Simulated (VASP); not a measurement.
# Co (Pm-3m) in VASP: notebook

Runs on Co. Level: BLYP. Tasks: single point.

All numbers are computed with VASP 6.6.1; they aren't measurements. Logs are shortened: lines on timing, memory, paths and dates and some standing lists are left out, and cuts for length are marked.

**1. The cell of the first run**

Symmetry: Pm-3m, No. 221, cubic system. The conventional cell has a = 2.381 Å, b = 2.381 Å, c = 2.381 Å, α = 90.00°, β = 90.00°, γ = 90.00°. Co (site symmetry m-3m) has 6 Co at 2.38 Å within 3.1 Å.

**2. Single point, BLYP (volume scaled by 1.08)**

INCAR

```
AGGAC    = 1.0          
AGGAX    = 1.0          
ALDAC    = 0.0          
ALDAX    = 1.0          
ALGO     = Normal         # electronic algorithm
EDIFF    = 1E-7           # SCF threshold, eV
ENCUT    = 520            # plane-wave cutoff, eV
GGA      = B5             # functional
ISIF     = 2              # what is computed and relaxed
ISMEAR   = -1             # smearing method
LASPH    = T              # aspherical terms in the spheres
LCHARG   = F              # write CHGCAR
LREAL    = F              # projectors in reciprocal space
LWAVE    = F              # write WAVECAR
NBANDS   = 10             # bands
NELM     = 100            # most SCF steps
PREC     = Accurate       # precision mode
SIGMA    = 0.1            # smearing width, eV
```

KPOINTS

```
k-points
0
Gamma
  15 15 15
```

POSCAR

```
Co
1.0
    2.3807967149      0.0000000000      0.0000000000
    0.0000000000      2.3807967149      0.0000000000
    0.0000000000      0.0000000000      2.3807967149
Co
1
Direct
    0.0000000000      0.0000000000      0.0000000000
```

Potentials or basis: VASP PAW PBE potentials, release 64 (Co).

Launch:

```
> cat potpaw_PBE.64/Co/POTCAR > POTCAR
> mpirun -np 1 vasp_std > vasp.out
```

OUTCAR:

```text
EDIFF = 1E-7
   ENCUT = 520
   GGA = B5
   ISIF = 2
   ISMEAR = -1
   LASPH = T
   LREAL = F
   NELM = 100
   PREC = Accurate

 ion  position               nearest neighbor table
   1  0.000  0.000  0.000-

  LATTYP: Found a simple cubic cell.
 ALAT       =     2.3807967149

  Lattice vectors:

 A1 = (   2.3807967149,   0.0000000000,   0.0000000000)
 A2 = (   0.0000000000,   2.3807967149,   0.0000000000)
 A3 = (   0.0000000000,   0.0000000000,   2.3807967149)

Analysis of symmetry for initial positions (statically):
=====================================================================
 Subroutine PRICEL returns:
 Original cell was already a primitive cell.

 Routine SETGRP: Setting up the symmetry group for a
 simple cubic supercell.

 Subroutine GETGRP returns: Found 48 space group operations
 (whereof 48 operations were pure point group operations)
 out of a pool of 48 trial point group operations.

The static configuration has the point symmetry O_h .

Analysis of symmetry for dynamics (positions and initial velocities):
=====================================================================
 Subroutine PRICEL returns:
 Original cell was already a primitive cell.

 Routine SETGRP: Setting up the symmetry group for a
 simple cubic supercell.

 Subroutine GETGRP returns: Found 48 space group operations
 (whereof 48 operations were pure point group operations)
 out of a pool of 48 trial point group operations.

The dynamic configuration has the point symmetry O_h .

 Subroutine INISYM returns: Found 48 space group operations
 (whereof 48 operations are pure point group operations),
 and found     1 'primitive' translations

----------------------------------------------------------------------------------------

                                     Primitive cell

  volume of cell :      13.4948

  direct lattice vectors                    reciprocal lattice vectors
     2.380796715  0.000000000  0.000000000     0.420027461  0.000000000  0.000000000
     0.000000000  2.380796715  0.000000000     0.000000000  0.420027461  0.000000000
     0.000000000  0.000000000  2.380796715     0.000000000  0.000000000  0.420027461

  length of vectors
     2.380796715  2.380796715  2.380796715     0.420027461  0.420027461  0.420027461

  position of ions in fractional coordinates (direct lattice)
     0.000000000  0.000000000  0.000000000

  ion indices of the primitive-cell ions
   primitive index   ion index
                 1           1

----------------------------------------------------------------------------------------

 KPOINTS: k-points

Automatic generation of k-mesh.
 Grid dimensions read from file:
 generate k-points for:   15   15   15

 Generating k-lattice:

  Cartesian coordinates                     Fractional coordinates (reciprocal lattice)
     0.028001831  0.000000000  0.000000000     0.066666667  0.000000000  0.000000000
     0.000000000  0.028001831  0.000000000     0.000000000  0.066666667  0.000000000
     0.000000000  0.000000000  0.028001831     0.000000000  0.000000000  0.066666667

  Length of vectors
     0.028001831  0.028001831  0.028001831

  Shift w.r.t. Gamma in fractional coordinates (k-lattice)
     0.000000000  0.000000000  0.000000000

 Subroutine IBZKPT returns following result:
 ===========================================

 Found    120 irreducible k-points:

 Following reciprocal coordinates:
            Coordinates               Weight
  0.000000  0.000000  0.000000      1.000000
  0.066667  0.000000  0.000000      6.000000
  0.133333  0.000000  0.000000      6.000000
  0.200000  0.000000  0.000000      6.000000
  0.266667  0.000000  0.000000      6.000000
  0.333333  0.000000  0.000000      6.000000
[... 16 lines left out ...]
  0.266667  0.200000  0.000000     24.000000
  0.333333  0.200000  0.000000     24.000000
 [... further k-points ...]
   k-points           NKPTS =    120   k-points in BZ     NKDIM =    120   number of bands    NBANDS=     10
   number of dos      NEDOS =    301   number of ions     NIONS =      1
   total plane-waves  NPLWV =   5832
   dimension x,y,z NGX =    18 NGY =   18 NGZ =   18
   dimension x,y,z NGXF=    36 NGYF=   36 NGZF=   36
   ions per type =               1
   NGX,Y,Z   is equivalent  to a cutoff of  12.57, 12.57, 12.57 a.u.
   NGXF,Y,Z  is equivalent  to a cutoff of  25.14, 25.14, 25.14 a.u.
 SYSTEM =  unknown system
   PREC   = accura    normal or accurate (medium, high low for compatibility)
   ISTART =      0    job   : 0-new  1-cont  2-samecut
   ICHARG =      2    charge: 1-file 2-atom 10-const
   ISPIN  =      1    spin polarized calculation?
   LNONCOLLINEAR =      F non collinear calculations
   LSORBIT =      F    spin-orbit coupling
   LASPH  =      T    aspherical Exc in radial PAW
   ENCUT  =  520.0 eV  38.22 Ry    6.18 a.u.   4.43  4.43  4.43*2*pi/ulx,y,z
   NELM   =    100;   NELMIN=  2; NELMDL= -5     # of ELM steps
   EDIFF  = 0.1E-06   stopping-criterion for ELM
   LREAL  =      F    real-space projection
   EDIFFG = 0.1E-05   stopping-criterion for IOM
   NSW    =      0    number of steps for IOM
   IBRION =     -1    ionic relax: 0-MD 1-quasi-New 2-CG
   NFREE  =      0    steps in history (QN), initial steepest desc. (CG)
   ISIF   =      2    stress and relaxation
   ISYM   =      2    0-nonsym 1-usesym 2-fastsym
   POTIM  = 0.5000    time-step for ionic-motion
   TEBEG  =    0.0;   TEEND  =   0.0 temperature during run
   PSTRESS=    0.0 pullay stress
   NELECT =       9.0000    total number of electrons
   NUPDOWN=      -1.0000    fix difference up-down
   EMIN   =  10.00;   EMAX   =-10.00  energy-range for DOS
   EFERMI =   0.00;   METHOD = LEGACY
   ISMEAR =    -1;   SIGMA  =   0.10  broadening in eV -4-tet -1-fermi 0-gaus
   EFERMI_NEDOS =   21; number of points for ismear=-14 and -15
   IALGO  =     38    algorithm
   IMIX   =      4    mixing-type and parameters
     AMIX     =   0.40;   BMIX     =  1.00
     AMIX_MAG =   1.60;   BMIX_MAG =  1.00
  volume/ion in A,a.u.               =      13.49        91.07
  Fermi-wavevector in a.u.,A,eV,Ry     =   1.430320  2.702914 27.835025  2.045817
  Thomas-Fermi vector in A             =   2.550178
   LORBIT       =      0    0 simple, 1 ext, 2 COOP (PROOUT), +10 PAW based schemes
   GGA     = B5    functional components
   LHFCALC =     F    Hartree Fock is set to
   AEXX    =    0.0000 exact exchange contribution
   IVDW    =     0    specifies the selected vdW correction
   LEPSILON=     F    determine dielectric tensor
   LRPA    =     F    only Hartree local field effects (RPA)
 non-spin polarized calculation
  energy-cutoff  :      520.00
  volume of cell :       13.49
 maximum number of plane-waves:       374
 NGX is ok and might be reduce to    18
   NGX =  9   NGY =  9   NGZ =  9

 number of electron       8.9999993 magnetization

 Free energy of the ion-electron system (eV)
  ---------------------------------------------------
  ext. energy  EPLUGINS =         0.00000000
  ---------------------------------------------------
  free energy    TOTEN  =        -5.21428779 eV

  energy without entropy =       -5.10375288  energy(sigma->0) =       -5.15902034

 E-fermi :   7.7866     XC(G=0): -11.4681

 val. band max:        7.7842457073   @ k =   0.1333   0.1333   0.0667
 cond. band min:       7.7935890249   @ k =   0.2000   0.1333   0.0000
 fundamental gap:      0.0093433176
 Fermi energy:         7.7866278688

 k-point     1 :       0.0000    0.0000    0.0000
  band No.  band energies     occupation
      1       0.4893      2.00000
      2       4.7699      2.00000
      3       4.7699      2.00000
      4       8.1773      0.03941
      5       8.1773      0.03941
      6       8.1773      0.03941
      7      26.6025      0.00000
      8      26.6025      0.00000
      9      26.6025      0.00000
     10      30.5704      0.00000

 k-point     2 :       0.0667    0.0000    0.0000
  band No.  band energies     occupation
      1       0.6160      2.00000
      2       4.7883      2.00000
      3       4.8304      2.00000
      4       8.1253      0.06540
      5       8.1253      0.06540
      6       8.1815      0.03783
      7      25.0528      0.00000
      8      26.7765      0.00000
      9      26.7765      0.00000
     10      30.5899      0.00000

 k-point     3 :       0.1333    0.0000    0.0000
  band No.  band energies     occupation
      1       0.9883      2.00000
      2       4.8408      2.00000
      3       5.0072      2.00000
      4       7.9809      0.25064
      5       7.9809      0.25064
      6       8.1932      0.03371
      7      22.4562      0.00000
      8      27.2870      0.00000
      9      27.2870      0.00000
     10      30.6486      0.00000

 k-point     4 :       0.2000    0.0000    0.0000
  band No.  band energies     occupation
      1       1.5803      2.00000
      2       4.9190      2.00000
      3       5.2877      2.00000
      4       7.7748      1.05907
      5       7.7748      1.05907
      6       8.2106      0.02841
      7      19.8347      0.00000
      8      28.1034      0.00000
      9      28.1034      0.00000
     10      30.7463      0.00000
[... 222 lines left out ...]
 k-point    22 :       0.2000    0.2000    0.0000
  band No.  band energies     occupation
      1       2.5986      2.00000
      2       5.2230      2.00000
      3       5.6700      2.00000
      4       7.4021      1.95814
      5       7.7808      1.02906
      6       7.8707      0.60262
      7      20.1425      0.00000
      8      21.8374      0.00000
      9      29.5637      0.00000
     10      32.2042      0.00000

 k-point    23 :       0.2667    0.2000    0.0000
  band No.  band energies     occupation
      1       3.2695      2.00000
      2       5.3276      2.00000
      3       5.9843      2.00000
      4       7.3193      1.98149
      5       7.5987      1.73513
      6       7.8644      0.62943
      7      18.1767      0.00000
      8      22.1360      0.00000
      9      30.6202      0.00000
     10      32.4873      0.00000

 k-point    24 :       0.3333    0.2000    0.0000
  band No.  band energies     occupation
      1       3.9603      2.00000
      2       5.4014      2.00000
      3       6.1536      2.00000
      4       7.4014      1.95841
      5       7.6141      1.69749
      6       7.8886      0.53010
      7      15.9504      0.00000
      8      23.0884      0.00000
      9      31.1288      0.00000
     10      31.8983      0.00000

 [... further k-points ...]
[... 5 lines left out ...]
  --------------------------------------------------------------------------------------
  -------------------------------------------------------------------------------------
  Total       -0.8545083     -0.8545083     -0.8545083      0.0000000      0.0000000     -0.0000000
  in kB     -101.4518385   -101.4518385   -101.4518385      0.0000000      0.0000000     -0.0000000
  external PRESSURE =    -101.4518385 kB  Pullay stress =       0.0000000 kB

 VOLUME and BASIS-vectors are now :
 -----------------------------------------------------------------------------
  energy-cutoff  :      520.00
  volume of cell :       13.49
      direct lattice vectors                 reciprocal lattice vectors
     2.380796715  0.000000000  0.000000000     0.420027461  0.000000000  0.000000000
     0.000000000  2.380796715  0.000000000     0.000000000  0.420027461  0.000000000
     0.000000000  0.000000000  2.380796715     0.000000000  0.000000000  0.420027461

 POSITION                                       TOTAL-FORCE (eV/Angst)
 -----------------------------------------------------------------------------------
      0.00000      0.00000      0.00000         0.000000      0.000000      0.000000
 -----------------------------------------------------------------------------------
    total drift:                                0.000000      0.000000      0.000000

  FREE ENERGIE OF THE ION-ELECTRON SYSTEM (eV)
  ---------------------------------------------------
  free  energy   TOTEN  =        -5.2142877861 eV

  energy  without entropy=       -5.1037528845  energy(sigma->0) =       -5.15902034
```

Run time: 15 s. Hardware: 1 thread of Intel Xeon Platinum 8559C (Emerald Rapids), shared host; peak memory 0.12 GiB.

What came out:

```
Free energy : -5.2143 eV
Pressure    : -10.1 GPa
```

Levels at points of the mesh, in eV from the Fermi level:
```tsv
k point	band 1	band 2	band 3	band 4	band 5	band 6	band 7	band 8	band 9	band 10
(0.00, 0.00, 0.00)	-7.30	-3.02	-3.02	0.39	0.39	0.39	18.82	18.82	18.82	22.78
```

Caveat: the PAW data sets were made with another functional, which shifts forces and pressure a little; the run has no spin polarisation.

**3. Single point, BLYP (volume scaled by 1.12)**

INCAR

```
PREC     = Accurate       # precision mode
ENCUT    = 520            # plane-wave cutoff, eV
EDIFF    = 1E-6           # SCF threshold, eV
ISMEAR   = -1             # smearing method
SIGMA    = 0.1            # smearing width, eV
LREAL    = False          # projectors in reciprocal space
LASPH    = True           # aspherical terms in the spheres
NELM     = 80             # most SCF steps
ALGO     = Normal         # electronic algorithm
ISIF     = 2              # what is computed and relaxed
LWAVE    = False          # write WAVECAR
LCHARG   = False          # write CHGCAR
GGA      = B5             # functional
ALDAX    = 1.0          
AGGAX    = 1.0          
AGGAC    = 1.0          
ALDAC    = 0.0          
NBANDS   = 10             # bands
```

KPOINTS

```
Automatic mesh
0
Gamma
  15 15 15
```

POSCAR

```
Co
1.0
    2.4098336830      0.0000000000      0.0000000000
    0.0000000000      2.4098336830      0.0000000000
    0.0000000000      0.0000000000      2.4098336830
Co
1
Direct
    0.0000000000      0.0000000000      0.0000000000
```

Potentials or basis: VASP PAW PBE potentials, release 64 (Co).

Launch:

```
> cat potpaw_PBE.64/Co/POTCAR > POTCAR
> mpirun -np 1 vasp_std > vasp.out
```

Wall time 13 s (1 thread of Intel Xeon Platinum 8559C (Emerald Rapids), shared host); peak memory 0.12 GiB.

Results (log left out):

| Property | Result |
| --- | --- |
| Free energy | -5.1772 eV |
| Pressure | -13.6 GPa |

Levels at points of the mesh, in eV from the Fermi level:
| k point | band 2 | band 3 | band 4 | band 5 | band 6 | band 7 | band 8 | band 9 |
| --- | --- | --- | --- | --- | --- | --- | --- | --- |
| (0.00, 0.00, 0.00) | -2.87 | -2.87 | 0.37 | 0.37 | 0.37 | 18.39 | 18.39 | 18.39 |

Caveat: the PAW data sets were made with another functional, which shifts forces and pressure a little; the run has no spin polarisation. Spin polarisation is off, so any magnetic state and its effect on volume and gap are missing.
